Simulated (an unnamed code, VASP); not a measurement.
# One calculation of MgB, two programs

```
Mg B
1.0
     3.14663    0.00000    0.00000
     0.00000    3.14663    0.00000
     0.00000    0.00000    3.14663
Mg B
1 1
Cartesian
  0.0000 0.0000 0.0000
  1.5733 1.5733 1.5733
```

Alike in both runs: task relaxation of cell and atoms; functional PBE; k mesh 6 × 6 × 6; occupations gaussian, width 0.1 eV; no spin polarisation.

|  | VASP | unnamed code |
| --- | --- | --- |
| version | VASP 6.6.1 | unnamed code |
| potentials or method | VASP PAW PBE potentials, release 64 (Mg, B), cutoff 600 eV | scalar-relativistic, plane waves, PAW |
| valence electrons in the cell | 5 | 13 |

The unnamed code gave:

| Item | Value |
| --- | --- |
| gap on the k mesh at the Fermi level, each at its own relaxed structure (eV) | none |
| relaxed volume (Å³/atom) | 12.18 |
| relaxed cell length with the largest relative difference (Å) | 2.899 |

Which values does VASP return?

gap on the k mesh at the Fermi level, each at its own relaxed structure (eV): none; relaxed volume (Å³/atom): 12.11; relaxed cell length with the largest relative difference (Å): 2.893.

A gap of «none» marks a metal or a gap that the smearing closes. VASP's potentials hold 5 valence electrons a cell and the unnamed code's 13, so a difference there can come from the potentials and not from the codes.

Noted on VASP's run: the volume moved by over 15 %.
